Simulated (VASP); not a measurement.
Set up this calculation in VASP 6.6.1, as the native input.

| Quantity | Value |
| --- | --- |
| Task | relaxation of shape and atoms at fixed volume |
| Functional | LDA |
| Potentials or basis | VASP PAW LDA potentials, release 64 (Al, Cu) |
| Cutoff | 600 eV |
| k mesh | 16 × 16 × 6 |
| Occupations | fermi-dirac, width 0.15 eV |
| Spin | no spin polarisation |
| Dipole correction | no |
| Further INCAR settings | ALGO = Fast; EDIFF = 1e-07; IBRION = 2; EDIFFG = -0.001; NSW = 80; ISIF = 4 |

The structure of Al3Cu lies in POSCAR:

```
Al3Cu
1.0
    2.7793684570      0.0000000000      0.0000000000
    0.0000000000      2.7793684570      0.0000000000
    0.0000000000      0.0000000000      7.5477728240
Al Cu
3 1
Direct
    0.0000000000      0.0000000000      0.5000000000
    0.5000000000      0.5000000000      0.2200734760
    0.5000000000      0.5000000000      0.7799265240
    0.0000000000      0.0000000000      0.0000000000
```

These files were run (other wordings do the same):

INCAR

```
PREC = Accurate
ENCUT = 600
EDIFF = 1E-7
ISMEAR = -1
SIGMA = 0.15
LREAL = F
LASPH = T
NELM = 60
ALGO = Fast
ISIF = 4
LWAVE = F
LCHARG = F
IBRION = 2
NSW = 80
EDIFFG = -0.001
```

KPOINTS

```
Automatic mesh
0
Gamma
  16 16 6
```

Potentials or basis: VASP PAW LDA potentials, release 64 (Al, Cu).

Command:

```console
$ cat potpaw_LDA.64/Al/POTCAR potpaw_LDA.64/Cu/POTCAR > POTCAR
$ mpirun -np 1 vasp_std > vasp.out
```

It gave:

| Quantity | Value |
| --- | --- |
| Energy gained by relaxing | 0.0 meV/atom |
| Ionic steps | 5 |
| Pressure after relaxing | -1.7 GPa |
| Band gap on the k mesh | zero (bands 10 and 11 overlap by 6.31 eV) |

Wall time 2.6 min on 1 thread of Intel(R) Xeon(R) 6975P-C (Granite Rapids), on a shared host, peak memory 0.31 GiB.
